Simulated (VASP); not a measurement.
# ZnS (P1) in VASP: further runs, part 2 of 2

VASP 6.6.1. Earlier steps stand in the parts before.

**4. Single point, r2SCAN (atom 1 (Zn) moved by (-0.225, +0.000) A along [1 1 0] and z)**

File POSCAR:

```
ZnS
1.0
    3.8109987816      0.0000000000      0.0000000000
   -1.9054993908      3.3004217586      0.0000000000
    0.0000000000      0.0000000000      6.2340000000
Zn S
2 2
Direct
    0.2674831703      0.6184610016      0.0000000000
    0.6666666667      0.3333333333      0.5000000000
    0.3333333333      0.6666666667      0.3850000000
    0.6666666667      0.3333333333      0.8850000000
```

File INCAR.step1:

```
SYSTEM = ZnS
ALGO     = Normal         ! electronic algorithm
EDIFF    = 1E-4           ! SCF threshold, eV
ENCUT    = 520            ! plane-wave cutoff, eV
GGA      = PE             ! functional
ISMEAR   = 0              ! smearing method
LASPH    = .TRUE.         ! aspherical terms in the spheres
LCHARG   = .FALSE.        ! write CHGCAR
LREAL    = .FALSE.        ! projectors in reciprocal space
LWAVE    = .TRUE.         ! write WAVECAR
NBANDS   = 26             ! bands
NELM     = 100            ! most SCF steps
PREC     = Accurate       ! precision mode
SIGMA    = 0.05           ! smearing width, eV
```

File INCAR.step2:

```
SYSTEM = ZnS
ALGO     = Normal         ! electronic algorithm
EDIFF    = 1E-6           ! SCF threshold, eV
ENCUT    = 520            ! plane-wave cutoff, eV
ISIF     = 2              ! what is computed and relaxed
ISMEAR   = 0              ! smearing method
ISTART   = 1            
LASPH    = .TRUE.         ! aspherical terms in the spheres
LCHARG   = .FALSE.        ! write CHGCAR
LMIXTAU  = .TRUE.       
LREAL    = .FALSE.        ! projectors in reciprocal space
LWAVE    = .FALSE.        ! write WAVECAR
METAGGA  = R2SCAN         ! meta-GGA
NBANDS   = 26             ! bands
NELM     = 100            ! most SCF steps
PREC     = Accurate       ! precision mode
SIGMA    = 0.05           ! smearing width, eV
```

File KPOINTS:

```
k-points
0
G
  6 6 4
  0 0 0
```

Potentials or basis: VASP PAW PBE potentials, release 64 (Zn, S).

Launch:

```
$ cat potpaw_PBE.64/Zn/POTCAR potpaw_PBE.64/S/POTCAR > POTCAR
$ cp INCAR.step1 INCAR
$ mpirun -np 1 vasp_std > vasp.out
$ cp INCAR.step2 INCAR
$ mpirun -np 1 vasp_std > vasp.out
```

OUTCAR:

```text
SYSTEM = ZnS
   EDIFF = 1E-6
   ENCUT = 520
   ISIF = 2
   ISMEAR = 0
   ISTART = 1
   LASPH = .TRUE.
   LREAL = .FALSE.
   METAGGA = R2SCAN
   NELM = 100
   PREC = Accurate

 ion  position               nearest neighbor table
   1  0.267  0.618  0.000-   4 2.11   4 2.38   3 2.41   4 2.47
   2  0.667  0.333  0.500-   3 2.31   3 2.31   3 2.31   4 2.40
   3  0.333  0.667  0.385-   2 2.31   2 2.31   2 2.31   1 2.41
   4  0.667  0.333  0.885-   1 2.11   1 2.38   2 2.40   1 2.47

  LATTYP: Found a hexagonal cell.
 ALAT       =     3.8109987816
 C/A-ratio  =     1.6357916539

  Lattice vectors:

 A1 = (   3.8109987816,   0.0000000000,   0.0000000000)
 A2 = (  -1.9054993908,   3.3004217586,   0.0000000000)
 A3 = (   0.0000000000,   0.0000000000,   6.2340000000)

Analysis of symmetry for initial positions (statically):
=====================================================================
 Subroutine PRICEL returns:
 Original cell was already a primitive cell.

 Routine SETGRP: Setting up the symmetry group for a
 hexagonal supercell.

 Subroutine GETGRP returns: Found  1 space group operations
 (whereof  1 operations were pure point group operations)
 out of a pool of 24 trial point group operations.

The static configuration has the point symmetry C_1 .

Analysis of symmetry for dynamics (positions and initial velocities):
=====================================================================
 Subroutine PRICEL returns:
 Original cell was already a primitive cell.

 Routine SETGRP: Setting up the symmetry group for a
 hexagonal supercell.

 Subroutine GETGRP returns: Found  1 space group operations
 (whereof  1 operations were pure point group operations)
 out of a pool of 24 trial point group operations.

The dynamic configuration has the point symmetry C_1 .

 Subroutine INISYM returns: Found  1 space group operations
 (whereof  1 operations are pure point group operations),
 and found     1 'primitive' translations

----------------------------------------------------------------------------------------

                                     Primitive cell

  volume of cell :      78.4106

  direct lattice vectors                    reciprocal lattice vectors
     3.810998782  0.000000000  0.000000000     0.262398405  0.151495789  0.000000000
    -1.905499391  3.300421759  0.000000000     0.000000000  0.302991579  0.000000000
     0.000000000  0.000000000  6.234000000     0.000000000  0.000000000  0.160410651

  length of vectors
     3.810998782  3.810998782  6.234000000     0.302991579  0.302991579  0.160410651

  position of ions in fractional coordinates (direct lattice)
     0.267483170  0.618461002  0.000000000
     0.666666667  0.333333333  0.500000000
     0.333333333  0.666666667  0.385000000
     0.666666667  0.333333333  0.885000000

  ion indices of the primitive-cell ions
   primitive index   ion index
                 1           1
                 2           2
                 3           3
                 4           4

----------------------------------------------------------------------------------------

 KPOINTS: k-points

Automatic generation of k-mesh.
 Grid dimensions read from file:
 generate k-points for:    6    6    4

 Generating k-lattice:

  Cartesian coordinates                     Fractional coordinates (reciprocal lattice)
     0.043733067  0.025249298  0.000000000     0.166666667  0.000000000  0.000000000
     0.000000000  0.050498596  0.000000000     0.000000000  0.166666667  0.000000000
     0.000000000  0.000000000  0.040102663     0.000000000  0.000000000  0.250000000

  Length of vectors
     0.050498596  0.050498596  0.040102663

  Shift w.r.t. Gamma in fractional coordinates (k-lattice)
     0.000000000  0.000000000  0.000000000

 Subroutine IBZKPT returns following result:
 ===========================================

 Found     76 irreducible k-points:

 Following reciprocal coordinates:
            Coordinates               Weight
  0.000000  0.000000  0.000000      1.000000
  0.166667  0.000000  0.000000      2.000000
  0.000000  0.166667  0.000000      2.000000
 -0.166667  0.166667  0.000000      2.000000
  0.333333  0.000000  0.000000      2.000000
  0.000000  0.333333  0.000000      2.000000
[... 16 lines left out ...]
  0.000000  0.166667  0.250000      2.000000
 -0.166667  0.166667  0.250000      2.000000
 [... further k-points ...]
   k-points           NKPTS =     76   k-points in BZ     NKDIM =     76   number of bands    NBANDS=     26
   number of dos      NEDOS =    301   number of ions     NIONS =      4
   total plane-waves  NPLWV =  37632
   dimension x,y,z NGX =    28 NGY =   28 NGZ =   48
   dimension x,y,z NGXF=    56 NGYF=   56 NGZF=   96
   ions per type =               2   2
   NGX,Y,Z   is equivalent  to a cutoff of  12.21, 12.21, 12.80 a.u.
   NGXF,Y,Z  is equivalent  to a cutoff of  24.43, 24.43, 25.60 a.u.
 SYSTEM =  ZnS
   PREC   = accura    normal or accurate (medium, high low for compatibility)
   ISTART =      1    job   : 0-new  1-cont  2-samecut
   ICHARG =      0    charge: 1-file 2-atom 10-const
   ISPIN  =      1    spin polarized calculation?
   LNONCOLLINEAR =      F non collinear calculations
   LSORBIT =      F    spin-orbit coupling
   LASPH  =      T    aspherical Exc in radial PAW
   ENCUT  =  520.0 eV  38.22 Ry    6.18 a.u.   7.09  7.09 11.59*2*pi/ulx,y,z
   NELM   =    100;   NELMIN=  2; NELMDL=  0     # of ELM steps
   EDIFF  = 0.1E-05   stopping-criterion for ELM
   LREAL  =      F    real-space projection
   EDIFFG = 0.1E-04   stopping-criterion for IOM
   NSW    =      0    number of steps for IOM
   IBRION =     -1    ionic relax: 0-MD 1-quasi-New 2-CG
   NFREE  =      0    steps in history (QN), initial steepest desc. (CG)
   ISIF   =      2    stress and relaxation
   ISYM   =      2    0-nonsym 1-usesym 2-fastsym
   POTIM  = 0.5000    time-step for ionic-motion
   TEBEG  =    0.0;   TEEND  =   0.0 temperature during run
   PSTRESS=    0.0 pullay stress
   NELECT =      36.0000    total number of electrons
   NUPDOWN=      -1.0000    fix difference up-down
   EMIN   =  10.00;   EMAX   =-10.00  energy-range for DOS
   EFERMI =   0.00;   METHOD = LEGACY
   ISMEAR =     0;   SIGMA  =   0.05  broadening in eV -4-tet -1-fermi 0-gaus
   EFERMI_NEDOS =   21; number of points for ismear=-14 and -15
   IALGO  =     38    algorithm
   IMIX   =      4    mixing-type and parameters
     AMIX     =   0.40;   BMIX     =  1.00
     AMIX_MAG =   1.60;   BMIX_MAG =  1.00
  volume/ion in A,a.u.               =      19.60       132.29
  Fermi-wavevector in a.u.,A,eV,Ry     =   1.262944  2.386617 21.701656  1.595027
  Thomas-Fermi vector in A             =   2.396326
   LORBIT       =      0    0 simple, 1 ext, 2 COOP (PROOUT), +10 PAW based schemes
   METAGGA = R2SCAN    functional components
   LHFCALC =     F    Hartree Fock is set to
   AEXX    =    0.0000 exact exchange contribution
   IVDW    =     0    specifies the selected vdW correction
   LEPSILON=     F    determine dielectric tensor
   LRPA    =     F    only Hartree local field effects (RPA)
 non-spin polarized calculation
 Gauss-broadening in eV      SIGMA  =   0.05
  energy-cutoff  :      520.00
  volume of cell :       78.41
 maximum number of plane-waves:      2133
   NGX = 15   NGY = 15   NGZ = 23

 number of electron      35.9999981 magnetization

 Free energy of the ion-electron system (eV)
  ---------------------------------------------------
  ext. energy  EPLUGINS =         0.00000000
  ---------------------------------------------------
  free energy    TOTEN  =       -37.49027287 eV

  energy without entropy =      -37.49027287  energy(sigma->0) =      -37.49027287

 E-fermi :   2.2342     XC(G=0): -10.3029

 val. band max:        1.9724911417   @ k =   0.0000   0.0000   0.0000
 cond. band min:       4.7214136604   @ k =   0.0000   0.0000   0.0000
 fundamental gap:      2.7489225188
 Fermi energy:         2.2342184443

 k-point     1 :       0.0000    0.0000    0.0000
  band No.  band energies     occupation
      1     -11.8750      2.00000
      2     -10.9361      2.00000
      3      -4.8553      2.00000
      4      -4.6535      2.00000
      5      -4.6131      2.00000
      6      -4.6037      2.00000
[... 685 lines left out ...]
     25      10.5799      0.00000
     26      10.9496      0.00000

 [... further k-points ...]

------------------------ aborting loop because EDIFF is reached ----------------------------------------

  FORCE on cell =-STRESS in cart. coord.  units (eV):
  Direction    XX          YY          ZZ          XY          YZ          ZX
  --------------------------------------------------------------------------------------
  -------------------------------------------------------------------------------------
  Total        2.2563677      0.2082916     -0.3654032      1.3380301      0.6544456      1.0636560
  in kB       46.1047219      4.2560551     -7.4663414     27.3401829     13.3723912     21.7338522
  external PRESSURE =      14.2981452 kB  Pullay stress =       0.0000000 kB

 VOLUME and BASIS-vectors are now :
 -----------------------------------------------------------------------------
  energy-cutoff  :      520.00
  volume of cell :       78.41
      direct lattice vectors                 reciprocal lattice vectors
     3.810998782  0.000000000  0.000000000     0.262398405  0.151495789  0.000000000
    -1.905499391  3.300421759  0.000000000     0.000000000  0.302991579  0.000000000
     0.000000000  0.000000000  6.234000000     0.000000000  0.000000000  0.160410651

 POSITION                                       TOTAL-FORCE (eV/Angst)
 -----------------------------------------------------------------------------------
     -0.15910      2.04118      0.00000         1.731655      1.172381      0.737211
      1.90550      1.10014      3.11700         0.020959      0.020769      0.325005
     -0.00000      2.20028      2.40009        -0.040075     -0.057996     -0.362410
      1.90550      1.10014      5.51709        -1.712538     -1.135153     -0.699807
 -----------------------------------------------------------------------------------
    total drift:                               -0.022641     -0.002155     -0.000607

  FREE ENERGIE OF THE ION-ELECTRON SYSTEM (eV)
  ---------------------------------------------------
  free  energy   TOTEN  =       -37.4902728665 eV

  energy  without entropy=      -37.4902728665  energy(sigma->0) =      -37.49027287
```

It took 7.5 min on 1 thread of Intel Xeon 6975P-C (Granite Rapids), shared host; peak memory 0.27 GiB.

Results:

```
Free energy            : -37.4903 eV
Pressure               : 1.4 GPa
Largest force          : 2.217 eV/Å
Band gap on the k mesh : 2.75 eV
```

Forces in eV/Å, atoms in the order of the input:
```
Zn   1.732  1.172  0.737
Zn   0.021  0.021  0.325
S   -0.040 -0.058 -0.362
S   -1.713 -1.135 -0.700
```

Levels at points of the mesh, in eV from the valence-band top:
```tsv
k point	band 15	band 16	band 17	band 18	band 19	band 20	band 21	band 22
(0.00, 0.00, 0.00)	-0.79	-0.21	-0.05	0.00	2.75	3.42	6.50	6.93
(0.50, 0.00, 0.00)	-3.15	-2.37	-1.88	-1.08	4.07	4.82	5.44	7.53
(0.00, 0.50, 0.00)	-3.41	-2.39	-1.56	-1.05	3.72	4.63	5.42	7.50
(0.50, 0.50, 0.00)	-3.37	-2.34	-1.64	-1.02	3.79	4.66	5.39	7.51
(0.00, 0.00, 0.50)	-0.85	-0.56	-0.54	-0.25	3.97	3.99	6.68	7.08
(0.50, 0.00, 0.50)	-1.84	-1.78	-1.70	-1.59	3.81	4.18	5.38	5.77
(0.00, 0.50, 0.50)	-1.89	-1.80	-1.68	-1.46	3.75	4.02	5.25	5.61
(0.50, 0.50, 0.50)	-1.91	-1.81	-1.66	-1.42	3.86	3.96	5.35	5.54
```

Caveat: the cell differs from its parent crystal (atom 1 (Zn) moved by (-0.225, +0.000) A along [1 1 0] and z); the stress differs along the axes, from -1 to 5 GPa; the PAW data sets were made with another functional, which shifts forces and pressure a little.

**5. Single point, r2SCAN (atom 1 (Zn) moved by (-0.225, +0.450) A along [1 1 0] and z)**

Edit POSCAR of step 4 so:

```diff
@@ -8,3 +8,3 @@
 Direct
-    0.2674831703      0.6184610016      0.0000000000
+    0.2674831703      0.6184610016      0.0721847931
     0.6666666667      0.3333333333      0.5000000000
```

File INCAR.step1:

```
SYSTEM = ZnS
PREC = Accurate ; ENCUT = 520
ISMEAR = 0 ; SIGMA = 0.05
LREAL = .False. ; LASPH = .True.
NELM = 60 ; NBANDS = 26
GGA = PE ; ALGO = Normal
EDIFF = 1E-4 ; LWAVE = .True.
LCHARG = .False.
```

File INCAR.step2:

```
SYSTEM = ZnS
PREC = Accurate ; ENCUT = 520
EDIFF = 1E-6 ; ISMEAR = 0
SIGMA = 0.05 ; LREAL = .False.
LASPH = .True. ; NELM = 60
ALGO = Normal ; ISIF = 2
LWAVE = .False. ; LCHARG = .False.
METAGGA = R2SCAN ; LMIXTAU = .True.
NBANDS = 26 ; ISTART = 1
```

File KPOINTS:

```
Automatic mesh
0
Gamma
  6 6 4
  0 0 0
```

Launch:

```
$ cat potpaw_PBE.64/Zn/POTCAR potpaw_PBE.64/S/POTCAR > POTCAR
$ cp INCAR.step1 INCAR
$ mpirun -np 1 vasp_std > vasp.out
$ cp INCAR.step2 INCAR
$ mpirun -np 1 vasp_std > vasp.out
```

It took 8 min on 1 thread of Intel Xeon 6975P-C (Granite Rapids), shared host; peak memory 0.27 GiB.

It converged, with:

```yaml
Free_energy: -36.6668 eV
Pressure: 4.6 GPa
Largest_force: 6.148 eV/Å
Band_gap_on_the_k_mesh: 1.96 eV
```

Forces in eV/Å, atoms in the order of the input:
```
Zn   0.125 -0.025 -6.147
Zn   0.032  0.038  1.243
S    0.341  0.313  4.444
S   -0.499 -0.326  0.460
```

Stress tensor (GPa, compression positive):
```
-0.33  0.53  2.15
 0.53 -0.59  1.76
 2.15  1.76 14.62
```

Levels at points of the mesh, in eV from the valence-band top:
```
           k point  band 16  band 17  band 18  band 19  band 20  band 21
(0.00, 0.00, 0.00)    -0.89    -0.20     0.00     1.96     3.42     5.81
(0.50, 0.00, 0.00)    -3.20    -2.58    -0.77     3.18     4.58     4.98
(0.00, 0.50, 0.00)    -3.24    -2.35    -0.83     3.11     4.43     4.53
(0.50, 0.50, 0.00)    -3.20    -2.44    -0.79     3.10     4.51     4.58
(0.00, 0.00, 0.50)    -1.79    -0.48    -0.12     2.86     4.44     5.92
(0.50, 0.00, 0.50)    -2.69    -1.88    -1.15     2.88     3.39     4.80
(0.00, 0.50, 0.50)    -2.54    -1.87    -1.22     2.82     3.35     4.83
(0.50, 0.50, 0.50)    -2.63    -1.88    -1.14     2.84     3.38     4.81
```

Caveat: the cell differs from its parent crystal (atom 1 (Zn) moved by (-0.225, +0.450) A along [1 1 0] and z); the stress differs along the axes, from -1 to 15 GPa; the PAW data sets were made with another functional, which shifts forces and pressure a little.

**6. Overview**

```csv
cell,gap on the mesh (eV),pressure (GPa),largest force (eV/Å)
"as given, atomic positions A",2.35,4.3,4.03
"as given, atomic positions B",2.28,4.5,4.01
"as given, atomic positions C",2.75,1.4,2.22
"as given, atomic positions D",1.96,4.6,6.15
```

Alike in all rows: task single point; level r2SCAN; potentials or basis VASP PAW PBE potentials, release 64 (Zn, S); no spin polarisation; k mesh 6 × 6 × 4; cutoff (eV) 520; smearing gaussian 0.05 eV.

Caveats: the PAW data sets were made with another functional, which shifts forces and pressure a little; the stress differs along the axes, from 2 to 8 GPa (at least some runs); the stress differs along the axes, from -1 to 11 GPa (at least some runs); the stress differs along the axes, from -1 to 5 GPa (at least some runs); the stress differs along the axes, from -1 to 15 GPa (at least some runs).

Absolute energies hang on the potentials; compare differences alone.
